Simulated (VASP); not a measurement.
# SiW7 (P-43m) in VASP: single point with PBE

Aim: the single point of SiW7 with PBE.

Program: VASP 6.6.1. These are calculated values, not measurements. Logs are shortened: lines on timing, memory, paths and dates and some standing lists are left out, and cuts for length are marked.

### Step 1. The cell of the first run

The structure is cubic, space group P-43m (No. 215). Conventional cell: a = 5.788 Å, b = 5.788 Å, c = 5.788 Å, α = 90.00°, β = 90.00°, γ = 90.00°. Within 3.3 Å of Si (site symmetry -43m) lie 4 W at 2.48 Å. Within 3.3 Å of W (site symmetry 3m) lie 1 Si at 2.48 Å and 3 W at 2.51 Å. W (site symmetry -42m) has 4 W at 2.51 Å within 3.3 Å.

The cell was generated, and may not be a known phase.

### Step 2. Single point, PBE

File INCAR:

```
SYSTEM = SiW7
  PREC = Accurate
  ENCUT = 500
  EDIFF = 1E-6
  ISMEAR = 0
  SIGMA = 0.2
  LREAL = .False.
  LASPH = .True.
  NELM = 120
  ALGO = Normal
  ISIF = 2
  LWAVE = .False.
  LCHARG = .True.
  GGA = PE
  LELF = .True.
  LVHAR = .True.
  NBANDS = 61
  GGA_COMPAT = .False.
```

File KPOINTS:

```
regular mesh
0
Gamma
  3 3 3
  0 0 0
```

File POSCAR:

```
SiW7
1.0
    5.7877948296      0.0000000000      0.0000000000
    0.0000000000      5.7877948296      0.0000000000
    0.0000000000      0.0000000000      5.7877948296
Si W
1 7
Direct
    0.0000000000      0.0000000000      0.0000000000
    0.2474468150      0.2474468150      0.2474468150
    0.0000000000      0.5000000000      0.5000000000
    0.5000000000      0.5000000000      0.0000000000
    0.5000000000      0.0000000000      0.5000000000
    0.7525531850      0.2474468150      0.7525531850
    0.7525531850      0.7525531850      0.2474468150
    0.2474468150      0.7525531850      0.7525531850
```

Potentials or basis: VASP PAW PBE potentials, release 64 (Si, W_sv).

Started as:

```
$ cat potpaw_PBE.64/Si/POTCAR potpaw_PBE.64/W_sv/POTCAR > POTCAR
$ mpirun -np 1 vasp_std > vasp.out
```

OUTCAR:

```text
SYSTEM = SiW7
   PREC = Accurate
   ENCUT = 500
   EDIFF = 1E-6
   ISMEAR = 0
   LREAL = .False.
   LASPH = .True.
   NELM = 120
   ISIF = 2
   GGA = PE

 ion  position               nearest neighbor table
   1  0.000  0.000  0.000-   2 2.48   6 2.48   7 2.48   8 2.48
   2  0.247  0.247  0.247-   1 2.48   4 2.51   3 2.51   5 2.51
   3  0.000  0.500  0.500-   2 2.51   6 2.51   7 2.51   8 2.51
   4  0.500  0.500  0.000-   2 2.51   6 2.51   7 2.51   8 2.51
   5  0.500  0.000  0.500-   2 2.51   6 2.51   7 2.51   8 2.51
   6  0.753  0.247  0.753-   1 2.48   4 2.51   3 2.51   5 2.51
   7  0.753  0.753  0.247-   1 2.48   4 2.51   3 2.51   5 2.51
   8  0.247  0.753  0.753-   1 2.48   4 2.51   3 2.51   5 2.51

  LATTYP: Found a simple cubic cell.
 ALAT       =     5.7877948296

  Lattice vectors:

 A1 = (   5.7877948296,   0.0000000000,   0.0000000000)
 A2 = (   0.0000000000,   5.7877948296,   0.0000000000)
 A3 = (   0.0000000000,   0.0000000000,   5.7877948296)

Analysis of symmetry for initial positions (statically):
=====================================================================
 Subroutine PRICEL returns:
 Original cell was already a primitive cell.

 Routine SETGRP: Setting up the symmetry group for a
 simple cubic supercell.

 Subroutine GETGRP returns: Found 24 space group operations
 (whereof 24 operations were pure point group operations)
 out of a pool of 48 trial point group operations.

The static configuration has the point symmetry T_d .

Analysis of symmetry for dynamics (positions and initial velocities):
=====================================================================
 Subroutine PRICEL returns:
 Original cell was already a primitive cell.

 Routine SETGRP: Setting up the symmetry group for a
 simple cubic supercell.

 Subroutine GETGRP returns: Found 24 space group operations
 (whereof 24 operations were pure point group operations)
 out of a pool of 48 trial point group operations.

The dynamic configuration has the point symmetry T_d .

 Subroutine INISYM returns: Found 24 space group operations
 (whereof 24 operations are pure point group operations),
 and found     1 'primitive' translations

----------------------------------------------------------------------------------------

                                     Primitive cell

  volume of cell :     193.8828

  direct lattice vectors                    reciprocal lattice vectors
     5.787794830  0.000000000  0.000000000     0.172777375  0.000000000  0.000000000
     0.000000000  5.787794830  0.000000000     0.000000000  0.172777375  0.000000000
     0.000000000  0.000000000  5.787794830     0.000000000  0.000000000  0.172777375

  length of vectors
     5.787794830  5.787794830  5.787794830     0.172777375  0.172777375  0.172777375

  position of ions in fractional coordinates (direct lattice)
     0.000000000  0.000000000  0.000000000
     0.247446815  0.247446815  0.247446815
     0.000000000  0.500000000  0.500000000
     0.500000000  0.500000000  0.000000000
     0.500000000  0.000000000  0.500000000
     0.752553185  0.247446815  0.752553185
     0.752553185  0.752553185  0.247446815
     0.247446815  0.752553185  0.752553185

  ion indices of the primitive-cell ions
   primitive index   ion index
                 1           1
                 2           2
                 3           3
                 4           4
                 5           5
                 6           6
                 7           7
                 8           8

----------------------------------------------------------------------------------------

 KPOINTS: regular mesh

Automatic generation of k-mesh.
 Grid dimensions read from file:
 generate k-points for:    3    3    3

 Generating k-lattice:

  Cartesian coordinates                     Fractional coordinates (reciprocal lattice)
     0.057592458  0.000000000  0.000000000     0.333333333  0.000000000  0.000000000
     0.000000000  0.057592458  0.000000000     0.000000000  0.333333333  0.000000000
     0.000000000  0.000000000  0.057592458     0.000000000  0.000000000  0.333333333

  Length of vectors
     0.057592458  0.057592458  0.057592458

  Shift w.r.t. Gamma in fractional coordinates (k-lattice)
     0.000000000  0.000000000  0.000000000

 Subroutine IBZKPT returns following result:
 ===========================================

 Found      4 irreducible k-points:

 Following reciprocal coordinates:
            Coordinates               Weight
  0.000000  0.000000  0.000000      1.000000
  0.333333  0.000000  0.000000      6.000000
  0.333333  0.333333  0.000000     12.000000
  0.333333  0.333333  0.333333      8.000000
   k-points           NKPTS =      4   k-points in BZ     NKDIM =      4   number of bands    NBANDS=     61
   number of dos      NEDOS =    301   number of ions     NIONS =      8
   total plane-waves  NPLWV =  74088
   dimension x,y,z NGX =    42 NGY =   42 NGZ =   42
   dimension x,y,z NGXF=    84 NGYF=   84 NGZF=   84
   ions per type =               1   7
   NGX,Y,Z   is equivalent  to a cutoff of  12.06, 12.06, 12.06 a.u.
   NGXF,Y,Z  is equivalent  to a cutoff of  24.13, 24.13, 24.13 a.u.
 SYSTEM =  SiW7
   PREC   = accura    normal or accurate (medium, high low for compatibility)
   ISTART =      0    job   : 0-new  1-cont  2-samecut
   ICHARG =      2    charge: 1-file 2-atom 10-const
   ISPIN  =      1    spin polarized calculation?
   LNONCOLLINEAR =      F non collinear calculations
   LSORBIT =      F    spin-orbit coupling
   LASPH  =      T    aspherical Exc in radial PAW
   ENCUT  =  500.0 eV  36.75 Ry    6.06 a.u.  10.55 10.55 10.55*2*pi/ulx,y,z
   NELM   =    120;   NELMIN=  2; NELMDL= -5     # of ELM steps
   EDIFF  = 0.1E-05   stopping-criterion for ELM
   LREAL  =      F    real-space projection
   EDIFFG = 0.1E-04   stopping-criterion for IOM
   NSW    =      0    number of steps for IOM
   IBRION =     -1    ionic relax: 0-MD 1-quasi-New 2-CG
   NFREE  =      0    steps in history (QN), initial steepest desc. (CG)
   ISIF   =      2    stress and relaxation
   ISYM   =      2    0-nonsym 1-usesym 2-fastsym
   POTIM  = 0.5000    time-step for ionic-motion
   TEBEG  =    0.0;   TEEND  =   0.0 temperature during run
   PSTRESS=    0.0 pullay stress
   NELECT =     102.0000    total number of electrons
   NUPDOWN=      -1.0000    fix difference up-down
   EMIN   =  10.00;   EMAX   =-10.00  energy-range for DOS
   EFERMI =   0.00;   METHOD = LEGACY
   ISMEAR =     0;   SIGMA  =   0.20  broadening in eV -4-tet -1-fermi 0-gaus
   EFERMI_NEDOS =   21; number of points for ismear=-14 and -15
   IALGO  =     38    algorithm
   IMIX   =      4    mixing-type and parameters
     AMIX     =   0.40;   BMIX     =  1.00
     AMIX_MAG =   1.60;   BMIX_MAG =  1.00
  volume/ion in A,a.u.               =      24.24       163.55
  Fermi-wavevector in a.u.,A,eV,Ry     =   1.321585  2.497433 23.763757  1.746587
  Thomas-Fermi vector in A             =   2.451328
   LORBIT       =      0    0 simple, 1 ext, 2 COOP (PROOUT), +10 PAW based schemes
   GGA     = PE    functional components
   LHFCALC =     F    Hartree Fock is set to
   AEXX    =    0.0000 exact exchange contribution
   IVDW    =     0    specifies the selected vdW correction
   LEPSILON=     F    determine dielectric tensor
   LRPA    =     F    only Hartree local field effects (RPA)
 non-spin polarized calculation
 Gauss-broadening in eV      SIGMA  =   0.20
  energy-cutoff  :      500.00
  volume of cell :      193.88
 maximum number of plane-waves:      4945
 NGX is ok and might be reduce to    42

 number of electron     102.0000028 magnetization

 Free energy of the ion-electron system (eV)
  ---------------------------------------------------
  ext. energy  EPLUGINS =         0.00000000
  ---------------------------------------------------
  free energy    TOTEN  =       -77.46765798 eV

  energy without entropy =      -77.20414018  energy(sigma->0) =      -77.33589908

 E-fermi :   5.1729     XC(G=0): -10.6334

 val. band max:        5.1147206298   @ k =   0.3333   0.3333   0.0000
 cond. band min:       5.2078281378   @ k =   0.3333   0.0000   0.0000
 fundamental gap:      0.0931075080
 Fermi energy:         5.1728651752

 k-point     1 :       0.0000    0.0000    0.0000
  band No.  band energies     occupation
      1     -68.0252      2.00000
      2     -67.9626      2.00000
      3     -67.9626      2.00000
      4     -67.9626      2.00000
      5     -67.7096      2.00000
      6     -67.7096      2.00000
[... 53 lines left out ...]
     60       8.2431      0.00000
     61       8.2578      0.00000

 k-point     2 :       0.3333    0.0000    0.0000
  band No.  band energies     occupation
      1     -68.0138      2.00000
      2     -67.9782      2.00000
      3     -67.9626      2.00000
      4     -67.9626      2.00000
      5     -67.7095      2.00000
      6     -67.6936      2.00000
[... 53 lines left out ...]
     60       7.3970      0.00000
     61       8.5812      0.00000

 k-point     3 :       0.3333    0.3333    0.0000
  band No.  band energies     occupation
      1     -68.0038      2.00000
      2     -67.9808      2.00000
      3     -67.9728      2.00000
      4     -67.9627      2.00000
      5     -67.6991      2.00000
      6     -67.6909      2.00000
[... 53 lines left out ...]
     60       7.3782      0.00000
     61       7.8862      0.00000

 k-point     4 :       0.3333    0.3333    0.3333
  band No.  band energies     occupation
      1     -67.9969      2.00000
      2     -67.9808      2.00000
      3     -67.9808      2.00000
      4     -67.9627      2.00000
      5     -67.6909      2.00000
      6     -67.6909      2.00000
[... 53 lines left out ...]
     60       7.3625      0.00000
     61       7.6899      0.00000

------------------------ aborting loop because EDIFF is reached ----------------------------------------

  FORCE on cell =-STRESS in cart. coord.  units (eV):
  Direction    XX          YY          ZZ          XY          YZ          ZX
  --------------------------------------------------------------------------------------
  -------------------------------------------------------------------------------------
  Total        0.5543524      0.5543524      0.5543524     -0.0000000      0.0000000     -0.0000000
  in kB        4.5809666      4.5809666      4.5809666     -0.0000000      0.0000000     -0.0000000
  external PRESSURE =       4.5809666 kB  Pullay stress =       0.0000000 kB

 VOLUME and BASIS-vectors are now :
 -----------------------------------------------------------------------------
  energy-cutoff  :      500.00
  volume of cell :      193.88
      direct lattice vectors                 reciprocal lattice vectors
     5.787794830  0.000000000  0.000000000     0.172777375  0.000000000  0.000000000
     0.000000000  5.787794830  0.000000000     0.000000000  0.172777375  0.000000000
     0.000000000  0.000000000  5.787794830     0.000000000  0.000000000  0.172777375

 POSITION                                       TOTAL-FORCE (eV/Angst)
 -----------------------------------------------------------------------------------
      0.00000      0.00000      0.00000         0.000000     -0.000000      0.000000
      1.43217      1.43217      1.43217        -0.070681     -0.070681     -0.070681
      0.00000      2.89390      2.89390         0.000000     -0.000000      0.000000
      2.89390      2.89390      0.00000         0.000000     -0.000000      0.000000
      2.89390      0.00000      2.89390         0.000000     -0.000000      0.000000
      4.35562      1.43217      4.35562         0.070681     -0.070681      0.070681
      4.35562      4.35562      1.43217         0.070681      0.070681     -0.070681
      1.43217      4.35562      4.35562        -0.070681      0.070681      0.070681
 -----------------------------------------------------------------------------------
    total drift:                               -0.000000     -0.000000      0.000000

  FREE ENERGIE OF THE ION-ELECTRON SYSTEM (eV)
  ---------------------------------------------------
  free  energy   TOTEN  =       -77.4676579825 eV

  energy  without entropy=      -77.2041401815  energy(sigma->0) =      -77.33589908
```

Run time: 2.1 min. Hardware: 1 thread of Intel Xeon (Emerald Rapids), shared host; peak memory 0.26 GiB.

Results:

| Item | Value |
| --- | --- |
| Free energy | -77.4677 eV |
| Pressure | 0.5 GPa |
| Largest force | 0.122 eV/Å |
| Band gap on the k mesh | zero (bands 51 and 52 overlap by 0.31 eV) |

Forces in eV/Å, atoms in the order of the input:
```
Si   0.000  0.000  0.000
W   -0.071 -0.071 -0.071
W    0.000  0.000  0.000
W    0.000  0.000  0.000
W    0.000  0.000  0.000
W    0.071 -0.071  0.071
W    0.071  0.071 -0.071
W   -0.071  0.071  0.071
```

Caveat: the k points lie up to 0.36 Å⁻¹ apart; spin-orbit coupling is left out, which moves the levels of the heavy elements.

The gap in the log of VASP goes by the Fermi energy; the results here count the filled bands.